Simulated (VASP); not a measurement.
Input of a VASP 6.6.1 run:

INCAR

```
SYSTEM = As8O11F
ALGO = Normal
EDIFF = 1E-6
ENCUT = 520
GGA = PE
ISIF = 2
ISMEAR = -1
ISPIN = 2
LASPH = .True.
LCHARG = .False.
LORBIT = 11
LREAL = Auto
LWAVE = .False.
MAGMOM = 0 0 0 0 0 0 0 0 1 0 0 0 0 0 0 0 0 0 0 0
NBANDS = 76
NELM = 150
PREC = Accurate
SIGMA = 0.01
```

KPOINTS

```
k-points
0
Gamma
  3 3 3
  0 0 0
```

Contents of POSCAR:

```
As8O11F
1.0
    0.0000000000      5.5367150000      5.5367150000
    5.5367150000      0.0000000000      5.5367150000
    5.5367150000      5.5367150000      0.0000000000
As F O
8 1 11
Direct
    0.3871485803      0.4009961879      0.4009961879
    0.4459853495      0.8464110904      0.8464110904
    0.3934158873      0.3968543714      0.8163138539
    0.8502491865      0.4054081731      0.8940934539
    0.8108590439      0.4009961879      0.4009961879
    0.8611924697      0.8464110904      0.8464110904
    0.3934158873      0.8163138539      0.3968543714
    0.8502491865      0.8940934539      0.4054081731
    0.9315555104      0.5684444896      0.5684444896
    0.3181583304      0.6825381081      0.3238161445
    0.5794960023      0.9205039977      0.9205039977
    0.6754874169      0.3238161445      0.6825381081
    0.5778307677      0.9283069120      0.5621629115
    0.3181583304      0.3238161445      0.6825381081
    0.9316994088      0.5621629115      0.9283069120
    0.6754874169      0.6825381081      0.3238161445
    0.3201383012      0.6798616988      0.6798616988
    0.5778307677      0.5621629115      0.9283069120
    0.6699427473      0.3300572527      0.3300572527
    0.9316994088      0.9283069120      0.5621629115
```

Potentials or basis: VASP PAW PBE potentials, release 64 (As, F, O).

The run is started by

```sh
$ cat potpaw_PBE.64/As/POTCAR potpaw_PBE.64/F/POTCAR potpaw_PBE.64/O/POTCAR > POTCAR
$ mpirun -np 1 vasp_std > vasp.out
```

Question: What does it give for the pressure?

Answer: 2.6 GPa.

Question: Predict the net moment.

Answer: 0.00 μB per cell.

Question: Predict the largest force.

Answer: 0.302 eV/Å.

Forces in eV/Å, atoms in the order of the input:
```
As  -0.171 -0.142 -0.142
As   0.124 -0.174 -0.174
As   0.179  0.172 -0.172
As  -0.211  0.109 -0.109
As  -0.171  0.142  0.142
As   0.124  0.174  0.174
As   0.179 -0.172  0.172
As  -0.211 -0.109  0.109
F   -0.010  0.000  0.000
O   -0.008 -0.094  0.007
O    0.093  0.000  0.000
O   -0.008  0.094 -0.007
O    0.020 -0.080 -0.032
O   -0.008  0.007 -0.094
O    0.020  0.080  0.032
O   -0.008 -0.007  0.094
O    0.086  0.000  0.000
O    0.020 -0.032 -0.080
O   -0.062  0.000  0.000
O    0.020  0.032  0.080
```

Run time: the PBE single point behind this (20 atoms in its input) needed 16 min of wall time on one MPI rank of Intel Xeon (Emerald Rapids). The host was shared with other jobs, which can slow a run.
